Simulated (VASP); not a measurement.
Set up this calculation in VASP 6.6.1, as the native input.

```yaml
Task: single point
Functional: PBE
Potentials_or_basis: VASP PAW PBE potentials, release 64 (H)
Cutoff: 400 eV
k_mesh: 1 × 1 × 1
Occupations: gaussian, width 0.01 eV
Spin: no spin polarisation
Dipole_correction: no
Further_INCAR_settings: ALGO = Normal; EDIFF = 1e-06; NBANDS = 10; ISYM = 0
```

The structure of H4 lies in POSCAR:

```
H
1.0
    8.0000000000      0.0000000000      0.0000000000
    0.0000000000      8.0000000000      0.0000000000
    0.0000000000      0.0000000000      8.0000000000
H
4
Direct
    0.4536625000      0.4250000000      0.5000000000
    0.5463375000      0.4250000000      0.5000000000
    0.4536625000      0.5750000000      0.5000000000
    0.5463375000      0.5750000000      0.5000000000
```

These files were run (other wordings do the same):

INCAR

```
SYSTEM = H
ALGO = Normal
EDIFF = 1E-6
ENCUT = 400
GGA = PE
GGA_COMPAT = .FALSE.
ISIF = 2
ISMEAR = 0
ISYM = 0
LASPH = .TRUE.
LCHARG = .FALSE.
LREAL = .FALSE.
LWAVE = .FALSE.
NBANDS = 10
NELM = 120
PREC = Accurate
SIGMA = 0.01
```

KPOINTS

```
k-points
0
G
  1 1 1
  0 0 0
```

Potentials or basis: VASP PAW PBE potentials, release 64 (H).

The run is started by

```sh
$ cat potpaw_PBE.64/H/POTCAR > POTCAR
$ mpirun -np 1 vasp_gam > vasp.out
```

Results of the run:

- Largest force: 4.842 eV/Å
- Gap between the frontier levels: 5.11 eV

It used 16 s of CPU time on 1 thread of Intel Xeon 8481C, on a shared host.
